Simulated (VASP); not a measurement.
A run of VASP 6.6.1:

File INCAR:

```
SYSTEM = LiNbO3
PREC = Accurate
ENCUT = 650
EDIFF = 1E-8
ISMEAR = -1
SIGMA = 0.02
LREAL = .False.
LASPH = .True.
NELM = 200
ALGO = Normal
ISIF = 2
LWAVE = .False.
LCHARG = .False.
MAGMOM = 0 0 0 0 0 0 0 0 0 0 0 0 0 0 0 0 0 0 0 0 0 0 0 0 0 0 0 0 0 0
LORBIT = 11
LSORBIT = .True.
GGA_COMPAT = .False.
LORBMOM = .True.
LMAXMIX = 4
GGA = PE
LEFG = .True.
NBANDS = 88
LUSENCCL = .False.
```

The input KPOINTS:

```
regular mesh
0
Gamma
  7 7 7
  0 0 0
```

Contents of POSCAR:

```
LiNbO3
1.0
    2.6059990464      1.5045742509      4.7853300000
   -2.6059990464      1.5045742509      4.7853300000
    0.0000000000     -3.0091485019      4.7853300000
Li Nb O
2 2 6
Direct
    0.3564845615      0.3564845615      0.3564845615
    0.6435154385      0.6435154385      0.6435154385
    0.1439510895      0.1439510895      0.1439510895
    0.8560489105      0.8560489105      0.8560489105
    0.5618131452      0.9551681648      0.2162629037
    0.2162629037      0.5618131452      0.9551681648
    0.9551681648      0.2162629037      0.5618131452
    0.4381868548      0.0448318352      0.7837370963
    0.7837370963      0.4381868548      0.0448318352
    0.0448318352      0.7837370963      0.4381868548
```

Potentials or basis: VASP PAW PBE potentials, release 64 (Li_sv, Nb_sv, O).

The run is started by

```console
$ cat potpaw_PBE.64/Li_sv/POTCAR potpaw_PBE.64/Nb_sv/POTCAR potpaw_PBE.64/O/POTCAR > POTCAR
$ mpirun -np 1 vasp_ncl > vasp.out
```

Hardware: 1 × NVIDIA H100 80GB with 1 thread of Intel(R) Xeon(R) Platinum 8481C CPU @ 2.70GHz (Sapphire Rapids), on a shared host.

Q: How long does it take, and how much memory?

A: It took 23 min on 1 × NVIDIA H100 80GB with 1 thread of Intel(R) Xeon(R) Platinum 8481C CPU @ 2.70GHz (Sapphire Rapids) (shared host), peak memory 2.3 GiB. Counts: scf iterations 20, k points 60.
